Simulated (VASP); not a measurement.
# Co (Pm-3m) in VASP: a series of runs

The runs below take Co through single point, with revPBE.

Program: VASP 6.6.1. These are calculated values, not measurements. Logs are shortened: lines on timing, memory, paths and dates and some standing lists are left out, and cuts for length are marked.

## (1) The cell of the first run

It takes space group Pm-3m (No. 221, cubic). Conventional cell: a = 2.300 Å, b = 2.300 Å, c = 2.300 Å, α = 90.00°, β = 90.00°, γ = 90.00°. Co (site symmetry m-3m) has 6 Co at 2.30 Å within 3.0 Å.

## (2) Single point, revPBE

Contents of INCAR:

```
SYSTEM = Co
PREC     = Accurate       ! precision mode
ENCUT    = 520            ! plane-wave cutoff, eV
EDIFF    = 1E-6           ! SCF threshold, eV
ISMEAR   = -1             ! smearing method
SIGMA    = 0.1            ! smearing width, eV
LREAL    = .False.        ! projectors in reciprocal space
LASPH    = .True.         ! aspherical terms in the spheres
NELM     = 100            ! most SCF steps
ALGO     = Normal         ! electronic algorithm
ISIF     = 2              ! what is computed and relaxed
LWAVE    = .False.        ! write WAVECAR
LCHARG   = .False.        ! write CHGCAR
GGA      = RE             ! functional
NBANDS   = 10             ! bands
```

Contents of KPOINTS:

```
regular mesh
0
Gamma
  22 22 22
  0 0 0
```

Contents of POSCAR:

```
Co
1.0
    2.2998754767      0.0000000000      0.0000000000
    0.0000000000      2.2998754767      0.0000000000
    0.0000000000      0.0000000000      2.2998754767
Co
1
Direct
    0.0000000000      0.0000000000      0.0000000000
```

Potentials or basis: VASP PAW PBE potentials, release 64 (Co).

Command:

```
$ cat potpaw_PBE.64/Co/POTCAR > POTCAR
$ mpirun -np 1 vasp_std > vasp.out
```

OUTCAR:

```text
SYSTEM = Co
   PREC = Accurate
   ENCUT = 520
   EDIFF = 1E-6
   ISMEAR = -1
   LREAL = .False.
   LASPH = .True.
   NELM = 100
   ISIF = 2
   GGA = RE

 ion  position               nearest neighbor table
   1  0.000  0.000  0.000-

  LATTYP: Found a simple cubic cell.
 ALAT       =     2.2998754767

  Lattice vectors:

 A1 = (   2.2998754767,   0.0000000000,   0.0000000000)
 A2 = (   0.0000000000,   2.2998754767,   0.0000000000)
 A3 = (   0.0000000000,   0.0000000000,   2.2998754767)

Analysis of symmetry for initial positions (statically):
=====================================================================
 Subroutine PRICEL returns:
 Original cell was already a primitive cell.

 Routine SETGRP: Setting up the symmetry group for a
 simple cubic supercell.

 Subroutine GETGRP returns: Found 48 space group operations
 (whereof 48 operations were pure point group operations)
 out of a pool of 48 trial point group operations.

The static configuration has the point symmetry O_h .

Analysis of symmetry for dynamics (positions and initial velocities):
=====================================================================
 Subroutine PRICEL returns:
 Original cell was already a primitive cell.

 Routine SETGRP: Setting up the symmetry group for a
 simple cubic supercell.

 Subroutine GETGRP returns: Found 48 space group operations
 (whereof 48 operations were pure point group operations)
 out of a pool of 48 trial point group operations.

The dynamic configuration has the point symmetry O_h .

 Subroutine INISYM returns: Found 48 space group operations
 (whereof 48 operations are pure point group operations),
 and found     1 'primitive' translations

----------------------------------------------------------------------------------------

                                     Primitive cell

  volume of cell :      12.1650

  direct lattice vectors                    reciprocal lattice vectors
     2.299875477  0.000000000  0.000000000     0.434806149  0.000000000  0.000000000
     0.000000000  2.299875477  0.000000000     0.000000000  0.434806149  0.000000000
     0.000000000  0.000000000  2.299875477     0.000000000  0.000000000  0.434806149

  length of vectors
     2.299875477  2.299875477  2.299875477     0.434806149  0.434806149  0.434806149

  position of ions in fractional coordinates (direct lattice)
     0.000000000  0.000000000  0.000000000

  ion indices of the primitive-cell ions
   primitive index   ion index
                 1           1

----------------------------------------------------------------------------------------

 KPOINTS: regular mesh

Automatic generation of k-mesh.
 Grid dimensions read from file:
 generate k-points for:   22   22   22

 Generating k-lattice:

  Cartesian coordinates                     Fractional coordinates (reciprocal lattice)
     0.019763916  0.000000000  0.000000000     0.045454545  0.000000000  0.000000000
     0.000000000  0.019763916  0.000000000     0.000000000  0.045454545  0.000000000
     0.000000000  0.000000000  0.019763916     0.000000000  0.000000000  0.045454545

  Length of vectors
     0.019763916  0.019763916  0.019763916

  Shift w.r.t. Gamma in fractional coordinates (k-lattice)
     0.000000000  0.000000000  0.000000000

 Subroutine IBZKPT returns following result:
 ===========================================

 Found    364 irreducible k-points:

 Following reciprocal coordinates:
            Coordinates               Weight
  0.000000  0.000000  0.000000      1.000000
  0.045455  0.000000  0.000000      6.000000
  0.090909  0.000000  0.000000      6.000000
  0.136364  0.000000  0.000000      6.000000
  0.181818  0.000000  0.000000      6.000000
  0.227273  0.000000  0.000000      6.000000
[... 16 lines left out ...]
  0.500000  0.045455  0.000000     12.000000
  0.090909  0.090909  0.000000     12.000000
 [... further k-points ...]
   k-points           NKPTS =    364   k-points in BZ     NKDIM =    364   number of bands    NBANDS=     10
   number of dos      NEDOS =    301   number of ions     NIONS =      1
   total plane-waves  NPLWV =   5832
   dimension x,y,z NGX =    18 NGY =   18 NGZ =   18
   dimension x,y,z NGXF=    36 NGYF=   36 NGZF=   36
   ions per type =               1
   NGX,Y,Z   is equivalent  to a cutoff of  13.01, 13.01, 13.01 a.u.
   NGXF,Y,Z  is equivalent  to a cutoff of  26.02, 26.02, 26.02 a.u.
 SYSTEM =  Co
   PREC   = accura    normal or accurate (medium, high low for compatibility)
   ISTART =      0    job   : 0-new  1-cont  2-samecut
   ICHARG =      2    charge: 1-file 2-atom 10-const
   ISPIN  =      1    spin polarized calculation?
   LNONCOLLINEAR =      F non collinear calculations
   LSORBIT =      F    spin-orbit coupling
   LASPH  =      T    aspherical Exc in radial PAW
   ENCUT  =  520.0 eV  38.22 Ry    6.18 a.u.   4.28  4.28  4.28*2*pi/ulx,y,z
   NELM   =    100;   NELMIN=  2; NELMDL= -5     # of ELM steps
   EDIFF  = 0.1E-05   stopping-criterion for ELM
   LREAL  =      F    real-space projection
   EDIFFG = 0.1E-04   stopping-criterion for IOM
   NSW    =      0    number of steps for IOM
   IBRION =     -1    ionic relax: 0-MD 1-quasi-New 2-CG
   NFREE  =      0    steps in history (QN), initial steepest desc. (CG)
   ISIF   =      2    stress and relaxation
   ISYM   =      2    0-nonsym 1-usesym 2-fastsym
   POTIM  = 0.5000    time-step for ionic-motion
   TEBEG  =    0.0;   TEEND  =   0.0 temperature during run
   PSTRESS=    0.0 pullay stress
   NELECT =       9.0000    total number of electrons
   NUPDOWN=      -1.0000    fix difference up-down
   EMIN   =  10.00;   EMAX   =-10.00  energy-range for DOS
   EFERMI =   0.00;   METHOD = LEGACY
   ISMEAR =    -1;   SIGMA  =   0.10  broadening in eV -4-tet -1-fermi 0-gaus
   EFERMI_NEDOS =   21; number of points for ismear=-14 and -15
   IALGO  =     38    algorithm
   IMIX   =      4    mixing-type and parameters
     AMIX     =   0.40;   BMIX     =  1.00
     AMIX_MAG =   1.60;   BMIX_MAG =  1.00
  volume/ion in A,a.u.               =      12.17        82.09
  Fermi-wavevector in a.u.,A,eV,Ry     =   1.480646  2.798016 29.828238  2.192314
  Thomas-Fermi vector in A             =   2.594655
   LORBIT       =      0    0 simple, 1 ext, 2 COOP (PROOUT), +10 PAW based schemes
   GGA     = RE    functional components
   LHFCALC =     F    Hartree Fock is set to
   AEXX    =    0.0000 exact exchange contribution
   IVDW    =     0    specifies the selected vdW correction
   LEPSILON=     F    determine dielectric tensor
   LRPA    =     F    only Hartree local field effects (RPA)
 non-spin polarized calculation
  energy-cutoff  :      520.00
  volume of cell :       12.17
 maximum number of plane-waves:       341
 NGX is ok and might be reduce to    18
   NGX =  9   NGY =  9   NGZ =  9

 number of electron       9.0000012 magnetization

 Free energy of the ion-electron system (eV)
  ---------------------------------------------------
  ext. energy  EPLUGINS =         0.00000000
  ---------------------------------------------------
  free energy    TOTEN  =        -5.63243638 eV

  energy without entropy =       -5.53489941  energy(sigma->0) =       -5.58366790

 E-fermi :   8.7609     XC(G=0): -12.5673

 val. band max:        8.7533929589   @ k =   0.1364   0.1364   0.0909
 cond. band min:       8.7609768277   @ k =   0.3636   0.1818   0.0000
 fundamental gap:      0.0075838688
 Fermi energy:         8.7609364622

 k-point     1 :       0.0000    0.0000    0.0000
  band No.  band energies     occupation
      1       0.6933      2.00000
      2       5.2917      2.00000
      3       5.2917      2.00000
      4       9.2236      0.01938
      5       9.2236      0.01938
      6       9.2236      0.01938
      7      28.8117      0.00000
      8      28.8117      0.00000
      9      28.8117      0.00000
     10      32.7518      0.00000

 k-point     2 :       0.0455    0.0000    0.0000
  band No.  band energies     occupation
      1       0.7571      2.00000
      2       5.3019      2.00000
      3       5.3243      2.00000
      4       9.1951      0.02570
      5       9.1951      0.02570
      6       9.2259      0.01895
      7      27.8977      0.00000
      8      28.9006      0.00000
      9      28.9006      0.00000
     10      32.7539      0.00000

 k-point     3 :       0.0909    0.0000    0.0000
  band No.  band energies     occupation
      1       0.9466      2.00000
      2       5.3317      2.00000
      3       5.4204      2.00000
      4       9.1126      0.05770
      5       9.1126      0.05770
      6       9.2325      0.01775
      7      26.1303      0.00000
      8      29.1644      0.00000
      9      29.1644      0.00000
     10      32.7602      0.00000

 k-point     4 :       0.1364    0.0000    0.0000
  band No.  band energies     occupation
      1       1.2560      2.00000
      2       5.3789      2.00000
      3       5.5758      2.00000
      4       8.9848      0.19273
      5       8.9848      0.19273
      6       9.2429      0.01601
      7      24.2075      0.00000
      8      29.5949      0.00000
      9      29.5949      0.00000
     10      32.7707      0.00000
[... 222 lines left out ...]
 k-point    22 :       0.4545    0.0455    0.0000
  band No.  band energies     occupation
      1       4.9264      2.00000
      2       5.8346      2.00000
      3       7.2414      2.00000
      4       7.9802      1.99919
      5       8.3066      1.97895
      6       9.3090      0.00830
      7      13.7956      0.00000
      8      32.4843      0.00000
      9      34.8763      0.00000
     10      36.0881      0.00000

 k-point    23 :       0.5000    0.0455    0.0000
  band No.  band energies     occupation
      1       5.0526      2.00000
      2       5.8460      2.00000
      3       7.2715      2.00000
      4       7.9569      1.99936
      5       8.3716      1.96005
      6       9.3114      0.00811
      7      13.4901      0.00000
      8      32.5744      0.00000
      9      35.2247      0.00000
     10      35.8376      0.00000

 k-point    24 :       0.0909    0.0909    0.0000
  band No.  band energies     occupation
      1       1.1972      2.00000
      2       5.4148      2.00000
      3       5.5077      2.00000
      4       8.9987      0.16974
      5       9.1039      0.06277
      6       9.1415      0.04353
      7      26.1152      0.00000
      8      26.7271      0.00000
      9      29.5140      0.00000
     10      33.5471      0.00000

 [... further k-points ...]
[... 5 lines left out ...]
  --------------------------------------------------------------------------------------
  -------------------------------------------------------------------------------------
  Total       -0.0450206     -0.0450206     -0.0450206     -0.0000000     -0.0000000     -0.0000000
  in kB       -5.9293810     -5.9293810     -5.9293810     -0.0000000     -0.0000000     -0.0000000
  external PRESSURE =      -5.9293810 kB  Pullay stress =       0.0000000 kB

 VOLUME and BASIS-vectors are now :
 -----------------------------------------------------------------------------
  energy-cutoff  :      520.00
  volume of cell :       12.17
      direct lattice vectors                 reciprocal lattice vectors
     2.299875477  0.000000000  0.000000000     0.434806149  0.000000000  0.000000000
     0.000000000  2.299875477  0.000000000     0.000000000  0.434806149  0.000000000
     0.000000000  0.000000000  2.299875477     0.000000000  0.000000000  0.434806149

 POSITION                                       TOTAL-FORCE (eV/Angst)
 -----------------------------------------------------------------------------------
      0.00000      0.00000      0.00000         0.000000      0.000000      0.000000
 -----------------------------------------------------------------------------------
    total drift:                                0.000000      0.000000      0.000000

  FREE ENERGIE OF THE ION-ELECTRON SYSTEM (eV)
  ---------------------------------------------------
  free  energy   TOTEN  =        -5.6324363784 eV

  energy  without entropy=       -5.5348994134  energy(sigma->0) =       -5.58366790
```

Wall time 16 s (1 thread of Intel Xeon 6975P-C (Granite Rapids), shared host); peak memory 0.15 GiB.

What came out:

- Free energy: -5.6324 eV
- Pressure: -0.6 GPa

Caveat: the PAW data sets were made with another functional, which shifts forces and pressure a little; the run has no spin polarisation.

## (3) Single point, revPBE, collinear spin, ferromagnetic start (volume scaled by 0.88)

Contents of INCAR:

```
SYSTEM = Co
ALGO = Normal
EDIFF = 1E-6
ENCUT = 520
GGA = RE
ISIF = 2
ISMEAR = -1
ISPIN = 2
LASPH = .TRUE.
LCHARG = .FALSE.
LMAXMIX = 4
LORBIT = 11
LREAL = .FALSE.
LWAVE = .FALSE.
MAGMOM = 1.933
NBANDS = 14
NELM = 150
PREC = Accurate
SIGMA = 0.05
```

Contents of KPOINTS:

```
k-points
0
G
  15 15 15
  0 0 0
```

Contents of POSCAR:

```
Co
1.0
    2.2601227397      0.0000000000      0.0000000000
    0.0000000000      2.2601227397      0.0000000000
    0.0000000000      0.0000000000      2.2601227397
Co
1
Direct
    0.0000000000      0.0000000000      0.0000000000
```

Potentials or basis: VASP PAW PBE potentials, release 64 (Co).

Command:

```
$ cat potpaw_PBE.64/Co/POTCAR > POTCAR
$ mpirun -np 1 vasp_std > vasp.out
```

It took 50 s on 1 thread of Intel Xeon Platinum 8375C at 2.90GHz (Ice Lake), shared host; peak memory 0.14 GiB.

Results (log left out):

```yaml
Free_energy: -5.8035 eV
Pressure: 20.4 GPa
Net_moment: 1.70 μB per cell
Site_moments: Co +1.70 μB
Valence_electrons_inside_the_program's_atomic_spheres: Co 8.35
```

Levels at points of the mesh, in eV from the Fermi level:
Spin up:
| k point | band 3 | band 4 | band 5 | band 6 | band 7 | band 8 |
| --- | --- | --- | --- | --- | --- | --- |
| (0.00, 0.00, 0.00) | -4.66 | -0.92 | -0.92 | -0.92 | 20.22 | 20.22 |
Spin down:
| k point | band 1 | band 2 | band 3 | band 4 | band 5 | band 6 | band 7 | band 8 | band 9 |
| --- | --- | --- | --- | --- | --- | --- | --- | --- | --- |
| (0.00, 0.00, 0.00) | -8.64 | -3.48 | -3.48 | 1.29 | 1.29 | 1.29 | 20.58 | 20.58 | 20.58 |

Caveat: the PAW data sets were made with another functional, which shifts forces and pressure a little.

## (4) Single point, revPBE, collinear spin, ferromagnetic start (volume scaled by 0.92)

Contents of INCAR:

```
SYSTEM = Co
PREC = Accurate ; ENCUT = 520
EDIFF = 1E-6 ; ISMEAR = -1
SIGMA = 0.05 ; LREAL = .FALSE.
LASPH = .TRUE. ; NELM = 150
ALGO = Normal ; ISIF = 2
LWAVE = .FALSE. ; LCHARG = .TRUE.
ISPIN = 2 ; MAGMOM = 1.933
LORBIT = 11 ; LMAXMIX = 4
GGA = RE ; LELF = .TRUE.
LVHAR = .TRUE. ; NBANDS = 14
```

Contents of KPOINTS:

```
Automatic mesh
0
G
  15 15 15
  0 0 0
```

Contents of POSCAR:

```
Co
1.0
    2.2938608889      0.0000000000      0.0000000000
    0.0000000000      2.2938608889      0.0000000000
    0.0000000000      0.0000000000      2.2938608889
Co
1
Direct
    0.0000000000      0.0000000000      0.0000000000
```

Command:

```
$ cat potpaw_PBE.64/Co/POTCAR > POTCAR
$ mpirun -np 1 vasp_std > vasp.out
```

Run time: 58 s. Hardware: 1 thread of Intel Xeon Platinum 8375C at 2.90GHz (Ice Lake), shared host; peak memory 0.15 GiB.

It converged, with:

```yaml
Free_energy: -5.8556 eV
Pressure: 11.8 GPa
Net_moment: 1.77 μB per cell
Site_moments: Co +1.77 μB
Valence_electrons_inside_the_program's_atomic_spheres: Co 8.26
```

Levels at points of the mesh, in eV from the Fermi level:
Spin up:
```
           k point  band 3  band 4  band 5  band 6  band 7  band 8
(0.00, 0.00, 0.00)   -4.51   -1.05   -1.05   -1.05   19.62   19.62
```
Spin down:
```
           k point  band 1  band 2  band 3  band 4  band 5  band 6  band 7
(0.00, 0.00, 0.00)   -8.41   -3.27   -3.27    1.24    1.24    1.24   19.98
```

Caveat: the PAW data sets were made with another functional, which shifts forces and pressure a little.

## (5) Summary

```csv
spin,cell,k mesh,smearing,gap on the mesh (eV),pressure (GPa),moment (μB)
off,"a = 2.300 Å, 1 atom",22 × 22 × 22,fermi-dirac 0.1 eV,none,-0.6,-
"collinear, ferromagnetic start","a = 2.260 Å, 1 atom",15 × 15 × 15,fermi-dirac 0.05 eV,none,20.4,1.70
"collinear, ferromagnetic start","a = 2.294 Å, 1 atom",15 × 15 × 15,fermi-dirac 0.05 eV,none,11.8,1.77
```

Alike in all rows: task single point; level revPBE; potentials or basis VASP PAW PBE potentials, release 64 (Co); cutoff (eV) 520.

Caveats: the PAW data sets were made with another functional, which shifts forces and pressure a little.

Absolute energies hang on the potentials; compare differences alone.
